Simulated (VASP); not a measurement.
# Fe2O3 (R-3c) in VASP: further runs

The runs below take Fe2O3 through single point, with PBE+U, PBEsol+U.

All numbers are computed with VASP 6.6.1; they aren't measurements. Logs are shortened: lines on timing, memory, paths and dates and some standing lists are left out, and cuts for length are marked.

### Step 1. The cell of the first run

Symmetry: R-3c, No. 167, trigonal system. The conventional cell has a = 5.038 Å, b = 5.038 Å, c = 13.772 Å, α = 90.00°, β = 90.00°, γ = 120.00°. Within 2.6 Å of Fe (site symmetry 3) lie 6 O at 1.95 to 2.12 Å. Within 2.9 Å of O (site symmetry 2) lie 4 Fe at 1.95 to 2.12 Å and 8 O at 2.67 to 2.89 Å.

### Step 2. Single point, PBE+U, collinear spin, ferromagnetic start

INCAR reads:

```
PREC     = Accurate       # precision mode
ENCUT    = 600            # plane-wave cutoff, eV
EDIFF    = 1E-6           # SCF threshold, eV
ISMEAR   = -1             # smearing method
SIGMA    = 0.05           # smearing width, eV
LREAL    = False          # projectors in reciprocal space
LASPH    = True           # aspherical terms in the spheres
NELM     = 200            # most SCF steps
ALGO     = Normal         # electronic algorithm
ISIF     = 2              # what is computed and relaxed
LWAVE    = False          # write WAVECAR
LCHARG   = False          # write CHGCAR
ISPIN    = 2              # spin polarisation
MAGMOM   = 3 3 3 3 0 0 0 0 0 0 # initial moments
LORBIT   = 11             # projections on sites
LMAXMIX  = 4              # l up to which the mixer works
LDAU     = True           # DFT+U
LDAUTYPE = 2            
LDAUL    = 2 -1           # shell
LDAUU    = 3 0            # U, eV
LDAUJ    = 0 0          
LDAUPRINT= 1            
GGA      = PE             # functional
NBANDS   = 49             # bands
GGA_COMPAT= False
```

KPOINTS reads:

```
regular mesh
0
Gamma
  7 7 7
```

POSCAR reads:

```
Fe2O3
1.0
    2.5190000000      1.4543453281      4.5906666667
   -2.5190000000      1.4543453281      4.5906666667
    0.0000000000     -2.9086906562      4.5906666667
Fe O
4 6
Direct
    0.3553000000      0.3553000000      0.3553000000
    0.1447000000      0.1447000000      0.1447000000
    0.6447000000      0.6447000000      0.6447000000
    0.8553000000      0.8553000000      0.8553000000
    0.5559000000      0.2500000000      0.9441000000
    0.2500000000      0.9441000000      0.5559000000
    0.9441000000      0.5559000000      0.2500000000
    0.4441000000      0.7500000000      0.0559000000
    0.7500000000      0.0559000000      0.4441000000
    0.0559000000      0.4441000000      0.7500000000
```

Potentials or basis: VASP PAW PBE potentials, release 64 (Fe, O).

The run is started by

```console
$ cat potpaw_PBE.64/Fe/POTCAR potpaw_PBE.64/O/POTCAR > POTCAR
$ mpirun -np 1 vasp_std > vasp.out
```

OUTCAR:

```text
PREC = Accurate
   ENCUT = 600
   EDIFF = 1E-6
   ISMEAR = -1
   LREAL = False
   LASPH = True
   NELM = 200
   ISIF = 2
   ISPIN = 2
   LORBIT = 11
   GGA = PE

 ion  position               nearest neighbor table
   1  0.355  0.355  0.355-   9 1.95  10 1.95   8 1.95   7 2.12   5 2.12   6 2.12   2 2.90   3 2.97
                             3 2.97   3 2.97
   2  0.145  0.145  0.145-   8 1.95  10 1.95   9 1.95   7 2.12   5 2.12   6 2.12   1 2.90   4 2.97
                             4 2.97   4 2.97
   3  0.645  0.645  0.645-   6 1.95   7 1.95   5 1.95  10 2.12   9 2.12   8 2.12   4 2.90   1 2.97
                             1 2.97   1 2.97
   4  0.855  0.855  0.855-   5 1.95   7 1.95   6 1.95  10 2.12   9 2.12   8 2.12   3 2.90   2 2.97
                             2 2.97   2 2.97
   5  0.556  0.250  0.944-   4 1.95   3 1.95   1 2.12   2 2.12
   6  0.250  0.944  0.556-   3 1.95   4 1.95   1 2.12   2 2.12
   7  0.944  0.556  0.250-   3 1.95   4 1.95   1 2.12   2 2.12
   8  0.444  0.750  0.056-   2 1.95   1 1.95   3 2.12   4 2.12
   9  0.750  0.056  0.444-   1 1.95   2 1.95   3 2.12   4 2.12
  10  0.056  0.444  0.750-   1 1.95   2 1.95   3 2.12   4 2.12

  LATTYP: Found a trigonal (rhomboedric) cell.
 ALAT       =     5.4345838643
 COS(alpha) =     0.5703114900

  Lattice vectors:

 A1 = (   2.5190000000,   1.4543453281,   4.5906666667)
 A2 = (  -2.5190000000,   1.4543453281,   4.5906666667)
 A3 = (   0.0000000000,  -2.9086906562,   4.5906666667)

Analysis of symmetry for initial positions (statically):
=====================================================================
 Subroutine PRICEL returns:
 Original cell was already a primitive cell.

 Routine SETGRP: Setting up the symmetry group for a
 trigonal (rhombohedral) supercell.

 Subroutine GETGRP returns: Found 12 space group operations
 (whereof  6 operations were pure point group operations)
 out of a pool of 12 trial point group operations.

The static configuration has the point symmetry S_6 .
 The point group associated with its full space group is D_3d.

Analysis of symmetry for dynamics (positions and initial velocities):
=====================================================================
 Subroutine PRICEL returns:
 Original cell was already a primitive cell.

 Routine SETGRP: Setting up the symmetry group for a
 trigonal (rhombohedral) supercell.

 Subroutine GETGRP returns: Found 12 space group operations
 (whereof  6 operations were pure point group operations)
 out of a pool of 12 trial point group operations.

The dynamic configuration has the point symmetry S_6 .
 The point group associated with its full space group is D_3d.

Analysis of structural, dynamic, and magnetic symmetry:
=====================================================================
 Subroutine PRICEL returns:
 Original cell was already a primitive cell.

 Routine SETGRP: Setting up the symmetry group for a
 trigonal (rhombohedral) supercell.

 Subroutine GETGRP returns: Found 12 space group operations
 (whereof  6 operations were pure point group operations)
 out of a pool of 12 trial point group operations.

The overall configuration has the point symmetry S_6 .
 The point group associated with its full space group is D_3d.

 Subroutine INISYM returns: Found 12 space group operations
 (whereof  6 operations are pure point group operations),
 and found     1 'primitive' translations

----------------------------------------------------------------------------------------

                                     Primitive cell

  volume of cell :     100.9073

  direct lattice vectors                    reciprocal lattice vectors
     2.519000000  1.454345328  4.590666667     0.198491465  0.114599101  0.072611095
    -2.519000000  1.454345328  4.590666667    -0.198491465  0.114599101  0.072611095
     0.000000000 -2.908690656  4.590666667     0.000000000 -0.229198201  0.072611095

  length of vectors
     5.434583864  5.434583864  5.434583864     0.240425012  0.240425012  0.240425012

[... 95 lines left out ...]
   NELM   =    200;   NELMIN=  2; NELMDL= -5     # of ELM steps
   EDIFF  = 0.1E-05   stopping-criterion for ELM
   LREAL  =      F    real-space projection
   EDIFFG = 0.1E-04   stopping-criterion for IOM
   NSW    =      0    number of steps for IOM
   IBRION =     -1    ionic relax: 0-MD 1-quasi-New 2-CG
   NFREE  =      0    steps in history (QN), initial steepest desc. (CG)
   ISIF   =      2    stress and relaxation
   ISYM   =      2    0-nonsym 1-usesym 2-fastsym
   POTIM  = 0.5000    time-step for ionic-motion
   TEBEG  =    0.0;   TEEND  =   0.0 temperature during run
   PSTRESS=    0.0 pullay stress
   NELECT =      68.0000    total number of electrons
   NUPDOWN=      -1.0000    fix difference up-down
   EMIN   =  10.00;   EMAX   =-10.00  energy-range for DOS
   EFERMI =   0.00;   METHOD = LEGACY
   ISMEAR =    -1;   SIGMA  =   0.05  broadening in eV -4-tet -1-fermi 0-gaus
   EFERMI_NEDOS =   21; number of points for ismear=-14 and -15
   IALGO  =     38    algorithm
   IMIX   =      4    mixing-type and parameters
     AMIX     =   0.40;   BMIX     =  1.00
     AMIX_MAG =   1.60;   BMIX_MAG =  1.00
  volume/ion in A,a.u.               =      10.09        68.10
  Fermi-wavevector in a.u.,A,eV,Ry     =   1.435281  2.712288 28.028426  2.060031
  Thomas-Fermi vector in A             =   2.554597
   LORBIT       =     11    0 simple, 1 ext, 2 COOP (PROOUT), +10 PAW based schemes
 LDA+U is selected, type is set to LDAUTYPE =  2
   angular momentum for each species LDAUL =     2   -1
   U (eV)           for each species LDAUU =   3.0  0.0
   J (eV)           for each species LDAUJ =   0.0  0.0
   GGA     = PE    functional components
   LHFCALC =     F    Hartree Fock is set to
   AEXX    =    0.0000 exact exchange contribution
   IVDW    =     0    specifies the selected vdW correction
   LEPSILON=     F    determine dielectric tensor
   LRPA    =     F    only Hartree local field effects (RPA)
 spin polarized calculation
  energy-cutoff  :      600.00
  volume of cell :      100.91
 maximum number of plane-waves:      3388
 NGX is ok and might be reduce to    48

atom =   1  type =  1  l = 2

 onsite density matrix

spin component  1
[... 116 lines left out ...]
  o =  0.0780  v =  0.0000  0.0000  0.0000  0.0000  0.0000 -0.1628 -0.0000  0.0000 -0.6013 -0.7823      0.0000  0.0000  0.0000  0.0000  0.0000  0.0000  0.0000  0.0000  0.0000  0.0000
  o =  0.0780  v =  0.0000  0.0000  0.0000  0.0000  0.0000 -0.7823  0.6013 -0.0000 -0.0000  0.1628      0.0000  0.0000  0.0000  0.0000  0.0000  0.0000  0.0000  0.0000  0.0000  0.0000
  o =  0.0919  v =  0.0000  0.0000  0.0000  0.0000  0.0000 -0.0000 -0.0000 -1.0000 -0.0000 -0.0000      0.0000  0.0000  0.0000  0.0000  0.0000  0.0000  0.0000  0.0000  0.0000  0.0000
  o =  0.2855  v =  0.0000  0.0000  0.0000  0.0000  0.0000  0.1224 -0.0001  0.0000 -0.7991  0.5887      0.0000  0.0000  0.0000  0.0000  0.0000  0.0000  0.0000  0.0000  0.0000  0.0000
  o =  0.2855  v =  0.0000  0.0000  0.0000  0.0000  0.0000 -0.5887 -0.7991  0.0000  0.0001  0.1224      0.0000  0.0000  0.0000  0.0000  0.0000  0.0000  0.0000  0.0000  0.0000  0.0000
  o =  0.9787  v = -0.1141  0.0000  0.0000 -0.6299 -0.7683  0.0000  0.0000  0.0000  0.0000  0.0000      0.0000  0.0000  0.0000  0.0000  0.0000  0.0000  0.0000  0.0000  0.0000  0.0000
  o =  0.9787  v = -0.7683  0.6299 -0.0000  0.0000  0.1141  0.0000  0.0000  0.0000  0.0000  0.0000      0.0000  0.0000  0.0000  0.0000  0.0000  0.0000  0.0000  0.0000  0.0000  0.0000
  o =  0.9802  v = -0.0000 -0.0000 -1.0000 -0.0000 -0.0000  0.0000  0.0000  0.0000  0.0000  0.0000      0.0000  0.0000  0.0000  0.0000  0.0000  0.0000  0.0000  0.0000  0.0000  0.0000
  o =  1.0441  v =  0.0925  0.0000  0.0000 -0.7767  0.6231  0.0000  0.0000  0.0000  0.0000  0.0000      0.0000  0.0000  0.0000  0.0000  0.0000  0.0000  0.0000  0.0000  0.0000  0.0000
  o =  1.0441  v = -0.6231 -0.7767  0.0000 -0.0000  0.0925  0.0000  0.0000  0.0000  0.0000  0.0000      0.0000  0.0000  0.0000  0.0000  0.0000  0.0000  0.0000  0.0000  0.0000  0.0000

 number of electron      68.0000009 magnetization      19.9993503

 Free energy of the ion-electron system (eV)
  ---------------------------------------------------
  ext. energy  EPLUGINS =         0.00000000
  ---------------------------------------------------
  free energy    TOTEN  =       -68.57301582 eV

  energy without entropy =      -68.57280149  energy(sigma->0) =      -68.57290866

 E-fermi :   4.3484     XC(G=0): -11.5832

 val. band max:        4.1068886278   @ k =   0.0000   0.0000   0.0000
 cond. band min:       4.6502173450   @ k =  -0.2857   0.2857   0.0000
 fundamental gap:      0.5433287172
 Fermi energy:         4.3484224078

 spin component 1

 k-point     1 :       0.0000    0.0000    0.0000
  band No.  band energies     occupation
      1     -15.4042      1.00000
      2     -13.9078      1.00000
      3     -13.9078      1.00000
      4     -13.8613      1.00000
      5     -13.7969      1.00000
      6     -13.7969      1.00000
[... 2345 lines left out ...]
     45      11.2356      0.00000
     46      13.4566      0.00000

 [... further k-points ...]

 [bands above 46 left out]

------------------------ aborting loop because EDIFF is reached ----------------------------------------

  FORCE on cell =-STRESS in cart. coord.  units (eV):
  Direction    XX          YY          ZZ          XY          YZ          ZX
  --------------------------------------------------------------------------------------
  -------------------------------------------------------------------------------------
  Total        7.0575592      7.0575592      4.6404532      0.0000000      0.0000000      0.0000000
  in kB      112.0578778    112.0578778     73.6797704      0.0000000      0.0000000      0.0000000
  external PRESSURE =      99.2651754 kB  Pullay stress =       0.0000000 kB

 VOLUME and BASIS-vectors are now :
 -----------------------------------------------------------------------------
  energy-cutoff  :      600.00
  volume of cell :      100.91
      direct lattice vectors                 reciprocal lattice vectors
     2.519000000  1.454345328  4.590666667     0.198491465  0.114599101  0.072611095
    -2.519000000  1.454345328  4.590666667    -0.198491465  0.114599101  0.072611095
     0.000000000 -2.908690656  4.590666667     0.000000000 -0.229198201  0.072611095

 POSITION                                       TOTAL-FORCE (eV/Angst)
 -----------------------------------------------------------------------------------
      0.00000      0.00000      4.89319         0.000000     -0.000000     -0.240944
      0.00000      0.00000      1.99281         0.000000     -0.000000      0.240944
      0.00000      0.00000      8.87881         0.000000     -0.000000      0.240944
      0.00000      0.00000     11.77919         0.000000     -0.000000     -0.240944
      0.77056     -1.57404      8.03367        -0.055890     -0.096805     -0.000000
     -1.74844      0.11969      8.03367        -0.055890      0.096805     -0.000000
      0.97788      1.45435      8.03367         0.111781     -0.000000      0.000000
     -0.77056      1.57404      5.73833         0.055890      0.096805     -0.000000
      1.74844     -0.11969      5.73833         0.055890     -0.096805     -0.000000
     -0.97788     -1.45435      5.73833        -0.111781     -0.000000      0.000000
 -----------------------------------------------------------------------------------
    total drift:                                0.000000      0.000000      0.000000

  FREE ENERGIE OF THE ION-ELECTRON SYSTEM (eV)
  ---------------------------------------------------
  free  energy   TOTEN  =       -68.5730158239 eV

  energy  without entropy=      -68.5728014871  energy(sigma->0) =      -68.57290866

 total charge

# of ion       s       p       d       tot
------------------------------------------
    1        0.383   0.552   5.818   6.753
    2        0.383   0.552   5.818   6.753
    3        0.383   0.552   5.818   6.753
    4        0.383   0.552   5.818   6.753
    5        1.557   3.490   0.000   5.048
    6        1.557   3.490   0.000   5.048
    7        1.557   3.490   0.000   5.048
    8        1.557   3.490   0.000   5.048
    9        1.557   3.490   0.000   5.048
   10        1.557   3.490   0.000   5.048
--------------------------------------------------
tot         10.874  23.152  23.274  57.300

 magnetization (x)

# of ion       s       p       d       tot
------------------------------------------
    1        0.027   0.046   4.202   4.275
    2        0.027   0.046   4.202   4.275
    3        0.027   0.046   4.202   4.275
    4        0.027   0.046   4.202   4.275
    5        0.024   0.373   0.000   0.397
    6        0.024   0.373   0.000   0.397
    7        0.024   0.373   0.000   0.397
    8        0.024   0.373   0.000   0.397
    9        0.024   0.373   0.000   0.397
   10        0.024   0.373   0.000   0.397
--------------------------------------------------
tot          0.247   2.424  16.809  19.480
```

Run time: 40 min. Hardware: 1 thread of Oxide Virtual Turin-like, shared host; peak memory 0.6 GiB.

Results:

```yaml
Free_energy: -68.5730 eV
Pressure: 9.9 GPa
Largest_force: 0.241 eV/Å
Band_gap_on_the_k_mesh: 0.54 eV (least direct gap 0.82 eV)
Net_moment: 20.00 μB per cell
Site_moments: Fe +4.28; O +0.40 μB
Valence_electrons_inside_the_program's_atomic_spheres: Fe 6.75; O 5.05
```

Forces in eV/Å, atoms in the order of the input:
```
Fe   0.000  0.000 -0.241
Fe   0.000  0.000  0.241
Fe   0.000  0.000  0.241
Fe   0.000  0.000 -0.241
O   -0.056 -0.097  0.000
O   -0.056  0.097  0.000
O    0.112  0.000  0.000
O    0.056  0.097  0.000
O    0.056 -0.097  0.000
O   -0.112  0.000  0.000
```

Eigenvalues of the final occupation matrices:
| site | spin | trace | eigenvalues |
| --- | --- | --- | --- |
| site 1 d | 1 | 5.03 | 0.98 0.98 0.98 1.04 1.04 |
| site 1 d | 2 | 0.82 | 0.08 0.08 0.09 0.29 0.29 |
| site 2 d | 1 | 5.03 | 0.98 0.98 0.98 1.04 1.04 |
| site 2 d | 2 | 0.82 | 0.08 0.08 0.09 0.29 0.29 |
| site 3 d | 1 | 5.03 | 0.98 0.98 0.98 1.04 1.04 |
| site 3 d | 2 | 0.82 | 0.08 0.08 0.09 0.29 0.29 |
| site 4 d | 1 | 5.03 | 0.98 0.98 0.98 1.04 1.04 |
| site 4 d | 2 | 0.82 | 0.08 0.08 0.09 0.29 0.29 |

Caveat: the cell stands under pressure; the run started ferromagnetic, and an antiferromagnetic order may lie lower in energy.

### Step 3. Single point, PBEsol+U, collinear spin, ferromagnetic start

INCAR reads:

```
SYSTEM = Fe2O3
PREC = Accurate ; ENCUT = 600
EDIFF = 1E-6 ; ISMEAR = -1
SIGMA = 0.05 ; LREAL = .False.
LASPH = .True. ; NELM = 200
ALGO = Normal ; ISIF = 2
LWAVE = .False. ; LCHARG = .False.
ISPIN = 2 ; MAGMOM = 3 3 3 3 0 0 0 0 0 0
LORBIT = 11 ; LMAXMIX = 4
LDAU = .True. ; LDAUTYPE = 2
LDAUL = 2 -1 ; LDAUU = 3 0
LDAUJ = 0 0 ; LDAUPRINT = 1
GGA = PS ; NBANDS = 49
GGA_COMPAT = .False.
```

KPOINTS reads:

```
regular mesh
0
Gamma
  7 7 7
  0 0 0
```

POSCAR is that of step 2.

Potentials or basis: VASP PAW PBE potentials, release 64 (Fe, O).

The run is started by

```console
$ cat potpaw_PBE.64/Fe/POTCAR potpaw_PBE.64/O/POTCAR > POTCAR
$ mpirun -np 1 vasp_std > vasp.out
```

Wall time 41 min (1 thread of Oxide Virtual Turin-like, shared host); peak memory 0.6 GiB.

Results (log left out):

```
Free energy                                           : -72.7462 eV
Pressure                                              : 2.5 GPa
Largest force                                         : 0.272 eV/Å
Band gap on the k mesh                                : 0.47 eV (least direct gap 0.76 eV)
Net moment                                            : 20.00 μB per cell
Site moments                                          : Fe +4.27; O +0.40 μB
Valence electrons inside the program's atomic spheres : Fe 6.77; O 5.02
```

Forces in eV/Å, atoms in the order of the input:
```
Fe   0.000  0.000 -0.272
Fe   0.000  0.000  0.272
Fe   0.000  0.000  0.272
Fe   0.000  0.000 -0.272
O   -0.066 -0.114  0.000
O   -0.066  0.114  0.000
O    0.132  0.000  0.000
O    0.066  0.114  0.000
O    0.066 -0.114  0.000
O   -0.132  0.000  0.000
```

Stress tensor (GPa, compression positive):
```
3.68 0.00 0.00
0.00 3.68 0.00
0.00 0.00 0.30
```

Levels at points of the mesh, in eV from the valence-band top:
Spin up:
| k point | band 40 | band 41 | band 42 | band 43 | band 44 | band 45 | band 46 | band 47 | band 48 | band 49 |
| --- | --- | --- | --- | --- | --- | --- | --- | --- | --- | --- |
| (0.00, 0.00, 0.00) | -1.10 | -0.59 | -0.59 | 0.00 | 0.00 | 3.93 | 7.81 | 9.95 | 10.30 | 10.93 |
Spin down:
| k point | band 21 | band 22 | band 23 | band 24 | band 25 | band 26 | band 27 | band 28 |
| --- | --- | --- | --- | --- | --- | --- | --- | --- |
| (0.00, 0.00, 0.00) | -2.32 | -1.43 | -1.43 | -1.35 | 0.80 | 0.82 | 0.82 | 1.16 |

Eigenvalues of the final occupation matrices:
| site | spin | trace | eigenvalues |
| --- | --- | --- | --- |
| site 1 d | 1 | 5.03 | 0.98 0.98 0.98 1.04 1.04 |
| site 1 d | 2 | 0.82 | 0.08 0.08 0.09 0.28 0.28 |
| site 2 d | 1 | 5.03 | 0.98 0.98 0.98 1.04 1.04 |
| site 2 d | 2 | 0.82 | 0.08 0.08 0.09 0.28 0.28 |
| site 3 d | 1 | 5.03 | 0.98 0.98 0.98 1.04 1.04 |
| site 3 d | 2 | 0.82 | 0.08 0.08 0.09 0.28 0.28 |
| site 4 d | 1 | 5.03 | 0.98 0.98 0.98 1.04 1.04 |
| site 4 d | 2 | 0.82 | 0.08 0.08 0.09 0.28 0.28 |

Caveat: the PAW data sets were made with another functional, which shifts forces and pressure a little; the run started ferromagnetic, and an antiferromagnetic order may lie lower in energy. The state reached can hang on the start; a lower one may exist.
